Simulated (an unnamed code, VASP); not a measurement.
**TiO2 in VASP and in the unnamed code**

```
Ti O
1.0
     2.68621   -2.68628   -0.01957
     2.68621    2.68628   -0.01957
    -2.64893    0.00000    4.86901
Ti O
2 4
Direct
  0.12511 0.87489 0.25000
  0.87489 0.12511 0.75000
  0.33142 0.08163 0.66295
  0.66858 0.91837 0.33705
  0.91837 0.66858 0.83705
  0.08163 0.33142 0.16295
```

Alike in both runs: functional PBE; k mesh 8 × 8 × 6; occupations gaussian, width 0.02 eV; no spin polarisation.

The unnamed code relaxed the structure, and its values are those at the end. VASP's run is a single point on that final structure, the one shown.

```csv
,VASP,unnamed code
version,VASP 6.6.1,unnamed code
potentials or method,"VASP PAW PBE potentials, release 64 (Ti_sv, O)","scalar-relativistic, plane waves, PAW"
plane-wave cutoff (eV),600,420
valence electrons in the cell,48,48
```

|  | VASP | unnamed code | unnamed code less VASP |
| --- | --- | --- | --- |
| gap on the k mesh at the Fermi level (eV) | 2.14 | 2.16 | +0.023 |
| least direct gap on the mesh (eV) | 2.42 | 2.44 | +0.021 |
| pressure (GPa) | 0.5 | 0.0 | -0.45 |
| rms of the force components (eV/Å) | 0.008 | 0.000 | -0.0079 |

With one functional, cell and mesh, what is left measures potentials, basis and numerics.

Run times:

- unnamed code: 43 s of wall time on 1 thread of a virtual AMD Turin (Zen 5), started by `dft run input.yaml --threads 1 --pin off --max-ram 2560MiB --backend cpu --events-out ev --progress --plain --runs-dir out`.

Each time is that of a single run on a host shared with other jobs, which can slow it. The unnamed code's time covers its whole relaxation, of 7 steps. The unnamed code was a development build.
